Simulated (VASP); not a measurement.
# NaZn4Bi3 (R-3m) in VASP: single point with r2SCAN

Aim: the single point of NaZn4Bi3 with r2SCAN.

Program: VASP 6.6.1. These are calculated values, not measurements. Logs are shortened: lines on timing, memory, paths and dates and some standing lists are left out, and cuts for length are marked.

**1. The cell of the first run**

It takes space group R-3m (No. 166, trigonal). Conventional cell: a = 4.530 Å, b = 4.530 Å, c = 35.704 Å, α = 90.00°, β = 90.00°, γ = 120.00°. Within 4.6 Å of Na (site symmetry -3m) lie 6 Bi at 3.37 Å and 6 Zn at 3.73 Å and 6 Na at 4.53 Å. Zn (site symmetry 3m) has 4 Bi at 2.67 to 3.29 Å and 3 Zn at 3.37 Å within 3.5 Å. Zn (site symmetry 3m) has 4 Bi at 2.66 to 2.86 Å and 6 Zn at 3.37 to 3.51 Å within 3.6 Å. Within 3.5 Å of Bi (site symmetry 3m) lie 4 Zn at 2.66 to 2.67 Å and 3 Na at 3.37 Å. Within 3.8 Å of Bi (site symmetry -3m) lie 8 Zn at 2.86 to 3.29 Å.

**2. Single point, r2SCAN**

POSCAR

```
NaZn4Bi3
1.0
    2.2651220000      3.9233000000      0.0000000000
   -2.2651220000      3.9233000000      0.0000000000
    0.0000000000     -2.6155330000     11.9012970000
Na Zn Bi
1 4 3
Direct
    0.5000000000      0.5000000000      0.5000000000
    0.0920600000      0.0920600000      0.2761800000
    0.9079400000      0.9079400000      0.7238200000
    0.3006000000      0.3006000000      0.9018000000
    0.6994000000      0.6994000000      0.0982000000
    0.2259900000      0.2259900000      0.6779700000
    0.7740100000      0.7740100000      0.3220300000
    0.0000000000      0.0000000000      0.0000000000
```

INCAR.step1

```
SYSTEM = NaZn4Bi3
ALGO     = Normal         ! electronic algorithm
EDIFF    = 1E-4           ! SCF threshold, eV
ENCUT    = 520            ! plane-wave cutoff, eV
GGA      = PE             ! functional
ISMEAR   = -1             ! smearing method
LASPH    = .True.         ! aspherical terms in the spheres
LCHARG   = .False.        ! write CHGCAR
LREAL    = .False.        ! projectors in reciprocal space
LWAVE    = .True.         ! write WAVECAR
NBANDS   = 60             ! bands
NELM     = 60             ! most SCF steps
PREC     = Accurate       ! precision mode
SIGMA    = 0.1            ! smearing width, eV
```

INCAR.step2

```
SYSTEM = NaZn4Bi3
ALGO     = Normal         ! electronic algorithm
EDIFF    = 1E-6           ! SCF threshold, eV
ENCUT    = 520            ! plane-wave cutoff, eV
ISIF     = 2              ! what is computed and relaxed
ISMEAR   = -1             ! smearing method
ISTART   = 1            
LASPH    = .True.         ! aspherical terms in the spheres
LCHARG   = .True.         ! write CHGCAR
LELF     = .True.         ! ELF
LMIXTAU  = .True.       
LREAL    = .False.        ! projectors in reciprocal space
LVHAR    = .True.       
LWAVE    = .False.        ! write WAVECAR
METAGGA  = R2SCAN         ! meta-GGA
NBANDS   = 60             ! bands
NELM     = 60             ! most SCF steps
PREC     = Accurate       ! precision mode
SIGMA    = 0.1            ! smearing width, eV
```

KPOINTS

```
k-points
0
Gamma
  5 5 5
  0 0 0
```

Potentials or basis: VASP PAW PBE potentials, release 64 (Na_pv, Zn, Bi_d).

Started as:

```bash
> cat potpaw_PBE.64/Na_pv/POTCAR potpaw_PBE.64/Zn/POTCAR potpaw_PBE.64/Bi_d/POTCAR > POTCAR
> cp INCAR.step1 INCAR
> mpirun -np 1 vasp_std > vasp.out
> cp INCAR.step2 INCAR
> mpirun -np 1 vasp_std > vasp.out
```

OUTCAR:

```text
SYSTEM = NaZn4Bi3
   EDIFF = 1E-6
   ENCUT = 520
   ISIF = 2
   ISMEAR = -1
   ISTART = 1
   LASPH = .True.
   LREAL = .False.
   METAGGA = R2SCAN
   NELM = 60
   PREC = Accurate

 ion  position               nearest neighbor table
   1  0.500  0.500  0.500-
   2  0.092  0.092  0.276-   7 2.67   7 2.67   7 2.67   8 3.29
   3  0.908  0.908  0.724-   6 2.67   6 2.67   6 2.67   8 3.29
   4  0.301  0.301  0.902-   6 2.66   8 2.86   8 2.86   8 2.86
   5  0.699  0.699  0.098-   7 2.66   8 2.86   8 2.86   8 2.86
   6  0.226  0.226  0.678-   4 2.66   3 2.67   3 2.67   3 2.67
   7  0.774  0.774  0.322-   5 2.66   2 2.67   2 2.67   2 2.67
   8  0.000  0.000  0.000-   4 2.86   5 2.86   5 2.86   5 2.86   4 2.86   4 2.86   2 3.29   3 3.29

  LATTYP: Found a trigonal (rhomboedric) cell.
 ALAT       =    12.1853150342
 COS(alpha) =     0.9308901948

  Lattice vectors:

 A1 = (   2.2651220000,   1.3077670000,  11.9012970000)
 A2 = (  -2.2651220000,   1.3077670000,  11.9012970000)
 A3 = (   0.0000000000,  -2.6155330000,  11.9012970000)

Analysis of symmetry for initial positions (statically):
=====================================================================
 Subroutine PRICEL returns:
 Original cell was already a primitive cell.

 Routine SETGRP: Setting up the symmetry group for a
 trigonal (rhombohedral) supercell.

 Subroutine GETGRP returns: Found 12 space group operations
 (whereof 12 operations were pure point group operations)
 out of a pool of 12 trial point group operations.

The static configuration has the point symmetry D_3d.

Analysis of symmetry for dynamics (positions and initial velocities):
=====================================================================
 Subroutine PRICEL returns:
 Original cell was already a primitive cell.

 Routine SETGRP: Setting up the symmetry group for a
 trigonal (rhombohedral) supercell.

 Subroutine GETGRP returns: Found 12 space group operations
 (whereof 12 operations were pure point group operations)
 out of a pool of 12 trial point group operations.

The dynamic configuration has the point symmetry D_3d.

 Subroutine INISYM returns: Found 12 space group operations
 (whereof 12 operations are pure point group operations),
 and found     1 'primitive' translations

----------------------------------------------------------------------------------------

                                     Primitive cell

  volume of cell :     211.5278

  direct lattice vectors                    reciprocal lattice vectors
     2.265122000  3.923300000  0.000000000     0.220738662  0.127443734  0.028008148
    -2.265122000  3.923300000  0.000000000    -0.220738662  0.127443734  0.028008148
     0.000000000 -2.615533000 11.901297000     0.000000000  0.000000000  0.084024455

  length of vectors
     4.530238467  4.530238467 12.185314241     0.256421369  0.256421369  0.084024455

  position of ions in fractional coordinates (direct lattice)
     0.500000000  0.500000000  0.500000000
     0.092060000  0.092060000  0.276180000
     0.907940000  0.907940000  0.723820000
     0.300600000  0.300600000  0.901800000
     0.699400000  0.699400000  0.098200000
     0.225990000  0.225990000  0.677970000
     0.774010000  0.774010000  0.322030000
     0.000000000  0.000000000  0.000000000

  ion indices of the primitive-cell ions
   primitive index   ion index
                 1           1
                 2           2
                 3           3
                 4           4
                 5           5
                 6           6
                 7           7
                 8           8

----------------------------------------------------------------------------------------

 KPOINTS: k-points

Automatic generation of k-mesh.
 Grid dimensions read from file:
 generate k-points for:    5    5    5

 Generating k-lattice:

  Cartesian coordinates                     Fractional coordinates (reciprocal lattice)
     0.044147732  0.025488747  0.005601630     0.200000000  0.000000000 -0.000000000
    -0.044147732  0.025488747  0.005601630     0.000000000  0.200000000 -0.000000000
     0.000000000  0.000000000  0.016804891     0.000000000  0.000000000  0.200000000

  Length of vectors
     0.051284274  0.051284274  0.016804891

  Shift w.r.t. Gamma in fractional coordinates (k-lattice)
     0.000000000  0.000000000  0.000000000

 Subroutine IBZKPT returns following result:
 ===========================================

 Found     19 irreducible k-points:

 Following reciprocal coordinates:
            Coordinates               Weight
  0.000000  0.000000  0.000000      1.000000
  0.200000  0.000000  0.000000      6.000000
  0.400000  0.000000  0.000000      6.000000
  0.200000  0.200000  0.000000      6.000000
  0.400000  0.200000  0.000000     12.000000
 -0.400000  0.200000 -0.000000     12.000000
[... 11 lines left out ...]
  0.000000  0.000000  0.400000      2.000000
  0.200000  0.000000  0.400000      6.000000
   k-points           NKPTS =     19   k-points in BZ     NKDIM =     19   number of bands    NBANDS=     60
   number of dos      NEDOS =    301   number of ions     NIONS =      8
   total plane-waves  NPLWV = 124416
   dimension x,y,z NGX =    36 NGY =   36 NGZ =   96
   dimension x,y,z NGXF=    72 NGYF=   72 NGZF=  192
   ions per type =               1   4   3
   NGX,Y,Z   is equivalent  to a cutoff of  13.21, 13.21, 13.10 a.u.
   NGXF,Y,Z  is equivalent  to a cutoff of  26.42, 26.42, 26.19 a.u.
 SYSTEM =  NaZn4Bi3
   PREC   = accura    normal or accurate (medium, high low for compatibility)
   ISTART =      1    job   : 0-new  1-cont  2-samecut
   ICHARG =      0    charge: 1-file 2-atom 10-const
   ISPIN  =      1    spin polarized calculation?
   LNONCOLLINEAR =      F non collinear calculations
   LSORBIT =      F    spin-orbit coupling
   LASPH  =      T    aspherical Exc in radial PAW
   ENCUT  =  520.0 eV  38.22 Ry    6.18 a.u.   8.42  8.42 22.66*2*pi/ulx,y,z
   NELM   =     60;   NELMIN=  2; NELMDL=  0     # of ELM steps
   EDIFF  = 0.1E-05   stopping-criterion for ELM
   LREAL  =      F    real-space projection
   EDIFFG = 0.1E-04   stopping-criterion for IOM
   NSW    =      0    number of steps for IOM
   IBRION =     -1    ionic relax: 0-MD 1-quasi-New 2-CG
   NFREE  =      0    steps in history (QN), initial steepest desc. (CG)
   ISIF   =      2    stress and relaxation
   ISYM   =      2    0-nonsym 1-usesym 2-fastsym
   POTIM  = 0.5000    time-step for ionic-motion
   TEBEG  =    0.0;   TEEND  =   0.0 temperature during run
   PSTRESS=    0.0 pullay stress
   NELECT =     100.0000    total number of electrons
   NUPDOWN=      -1.0000    fix difference up-down
   EMIN   =  10.00;   EMAX   =-10.00  energy-range for DOS
   EFERMI =   0.00;   METHOD = LEGACY
   ISMEAR =    -1;   SIGMA  =   0.10  broadening in eV -4-tet -1-fermi 0-gaus
   EFERMI_NEDOS =   21; number of points for ismear=-14 and -15
   IALGO  =     38    algorithm
   IMIX   =      4    mixing-type and parameters
     AMIX     =   0.40;   BMIX     =  1.00
     AMIX_MAG =   1.60;   BMIX_MAG =  1.00
  volume/ion in A,a.u.               =      26.44       178.43
  Fermi-wavevector in a.u.,A,eV,Ry     =   1.275320  2.410005 22.129060  1.626440
  Thomas-Fermi vector in A             =   2.408038
   LORBIT       =      0    0 simple, 1 ext, 2 COOP (PROOUT), +10 PAW based schemes
   METAGGA = R2SCAN    functional components
   LHFCALC =     F    Hartree Fock is set to
   AEXX    =    0.0000 exact exchange contribution
   IVDW    =     0    specifies the selected vdW correction
   LEPSILON=     F    determine dielectric tensor
   LRPA    =     F    only Hartree local field effects (RPA)
 non-spin polarized calculation
  energy-cutoff  :      520.00
  volume of cell :      211.53
 maximum number of plane-waves:      5750
 NGX is ok and might be reduce to    36

 number of electron     100.0000033 magnetization

 Free energy of the ion-electron system (eV)
  ---------------------------------------------------
  ext. energy  EPLUGINS =         0.00000000
  ---------------------------------------------------
  free energy    TOTEN  =      -214.55921191 eV

  energy without entropy =     -214.50912888  energy(sigma->0) =     -214.53417039

 E-fermi :   3.7380     XC(G=0): -10.0157

 val. band max:        3.6504917170   @ k =   0.4000   0.0000   0.2000
 cond. band min:       3.8301364343   @ k =   0.4000   0.0000   0.0000
 fundamental gap:      0.1796447173
 Fermi energy:         3.7380453212

 k-point     1 :       0.0000    0.0000    0.0000
  band No.  band energies     occupation
      1     -22.2097      2.00000
      2     -22.2039      2.00000
      3     -22.2039      2.00000
      4     -19.3175      2.00000
      5     -19.3175      2.00000
      6     -19.2602      2.00000
[... 52 lines left out ...]
     59       8.0209      0.00000
     60       8.1472      0.00000

 k-point     2 :       0.2000    0.0000    0.0000
  band No.  band energies     occupation
      1     -22.2097      2.00000
      2     -22.2049      2.00000
      3     -22.2042      2.00000
      4     -19.3184      2.00000
      5     -19.3137      2.00000
      6     -19.2586      2.00000
[... 52 lines left out ...]
     59       8.3515      0.00000
     60       8.9346      0.00000

 k-point     3 :       0.4000    0.0000    0.0000
  band No.  band energies     occupation
      1     -22.2096      2.00000
      2     -22.2067      2.00000
      3     -22.2046      2.00000
      4     -19.3202      2.00000
      5     -19.3078      2.00000
      6     -19.2597      2.00000
[... 997 lines left out ...]
     59       7.9989      0.00000
     60       8.2396      0.00000

 k-point    19 :       0.2000    0.0000    0.4000
  band No.  band energies     occupation
      1     -22.2097      2.00000
      2     -22.2049      2.00000
      3     -22.2042      2.00000
      4     -19.3185      2.00000
      5     -19.3137      2.00000
      6     -19.2590      2.00000
[... 52 lines left out ...]
     59       8.7080      0.00000
     60       9.0042      0.00000

------------------------ aborting loop because EDIFF is reached ----------------------------------------

  FORCE on cell =-STRESS in cart. coord.  units (eV):
  Direction    XX          YY          ZZ          XY          YZ          ZX
  --------------------------------------------------------------------------------------
  -------------------------------------------------------------------------------------
  Total        1.8624497      1.8624436      1.4786495     -0.0000000      0.0000000     -0.0000000
  in kB       14.1067746     14.1067286     11.1997524     -0.0000000      0.0000003     -0.0000000
  external PRESSURE =      13.1377519 kB  Pullay stress =       0.0000000 kB

 VOLUME and BASIS-vectors are now :
 -----------------------------------------------------------------------------
  energy-cutoff  :      520.00
  volume of cell :      211.53
      direct lattice vectors                 reciprocal lattice vectors
     2.265122000  3.923300000  0.000000000     0.220738662  0.127443734  0.028008148
    -2.265122000  3.923300000  0.000000000    -0.220738662  0.127443734  0.028008148
     0.000000000 -2.615533000 11.901297000     0.000000000  0.000000000  0.084024455

 POSITION                                       TOTAL-FORCE (eV/Angst)
 -----------------------------------------------------------------------------------
      0.00000      2.61553      5.95065         0.000000      0.000000      0.000000
      0.00000      0.00000      3.28690         0.000000     -0.000000     -0.255820
      0.00000      5.23107      8.61440         0.000000      0.000000      0.255820
      0.00000      0.00000     10.73259         0.000000      0.000000      0.268142
      0.00000      5.23107      1.16871         0.000000     -0.000000     -0.268142
      0.00000      0.00000      8.06872         0.000000     -0.000000     -0.574284
      0.00000      5.23107      3.83257         0.000000      0.000000      0.574284
      0.00000      0.00000      0.00000         0.000000      0.000000      0.000000
 -----------------------------------------------------------------------------------
    total drift:                                0.000000     -0.000000      0.000000

  FREE ENERGIE OF THE ION-ELECTRON SYSTEM (eV)
  ---------------------------------------------------
  free  energy   TOTEN  =      -214.5592119075 eV

  energy  without entropy=     -214.5091288824  energy(sigma->0) =     -214.53417039
```

Run time: 20 min. Hardware: 1 thread of Intel Xeon 8481C, shared host; peak memory 0.52 GiB.

What came out:

```
Free energy            : -214.5592 eV
Pressure               : 1.3 GPa
Largest force          : 0.574 eV/Å
Band gap on the k mesh : zero (bands 50 and 51 overlap by 0.30 eV)
```

Forces in eV/Å, atoms in the order of the input:
```
Na   0.000  0.000  0.000
Zn   0.000  0.000 -0.256
Zn   0.000  0.000  0.256
Zn   0.000  0.000  0.268
Zn   0.000  0.000 -0.268
Bi   0.000  0.000 -0.574
Bi   0.000  0.000  0.574
Bi   0.000  0.000  0.000
```

Stress tensor (GPa, compression positive):
```
1.41 0.00 0.00
0.00 1.41 0.00
0.00 0.00 1.12
```

Caveat: the PAW data sets were made with another functional, which shifts forces and pressure a little; spin-orbit coupling is left out, which moves the levels of the heavy elements.

The gap in the log of VASP goes by the Fermi energy; the results here count the filled bands.